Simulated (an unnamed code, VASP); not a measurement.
# One calculation of C, two programs

```
C
1.0
     2.51806    0.00000    0.00000
    -1.25903    2.18071    0.00000
     0.00000    0.00000    8.30469
C
8
Direct
  0.95498 0.94681 0.09297
  0.04502 0.05319 0.59297
  0.04502 0.05319 0.40703
  0.95498 0.94681 0.90703
  0.29646 0.62311 0.15553
  0.70354 0.37689 0.65553
  0.37020 0.71023 0.34447
  0.62980 0.28977 0.84447
```

Change from the starting cell: mode 4 frozen in at -0.046 Å and mode 5 at -0.116 Å (largest displacements).

Alike in both runs: task single point; functional PBE; k mesh 12 × 12 × 4; occupations gaussian, width 0.05 eV; no spin polarisation.

|  | VASP | unnamed code |
| --- | --- | --- |
| version | VASP 6.6.1 | unnamed code |
| potentials or method | VASP PAW PBE potentials, release 64 (C) | scalar-relativistic, plane waves, PAW |
| plane-wave cutoff (eV) | 520 | 520 |
| valence electrons in the cell | 32 | 32 |

|  | VASP | unnamed code | unnamed code less VASP |
| --- | --- | --- | --- |
| gap on the k mesh at the Fermi level (eV) | 4.51 | 4.52 | +0.009 |
| least direct gap on the mesh (eV) | 5.32 | 5.33 | +0.007 |
| pressure (GPa) | 0.8 | 0.2 | -0.62 |
| traceless stress, the component that is largest in VASP (GPa) | -1.03 | -1.06 | -0.029 |
| rms of the force components (eV/Å) | 0.444 | 0.444 | 0.0000 |

Atom by atom the forces differ by 0.006 eV/Å (rms over components).

How long it took:

|  | VASP | unnamed code |
| --- | --- | --- |
| wall time | not given | 29 s |
| run on | 1 core | 2 threads |
| processor | Intel Xeon 6975P-C (Granite Rapids) | Arm Neoverse N1 |
| launch command | `mpirun -np 1 vasp_std > vasp.out` | `dft run input.yaml --threads 2 --pin off --max-ram 4096MiB --backend cpu --events-out ev --progress --plain --runs-dir out` |

Each time is that of a single run on a host shared with other jobs, which can slow it. A run may also have computed things that aren't shown. The unnamed code was a development build.
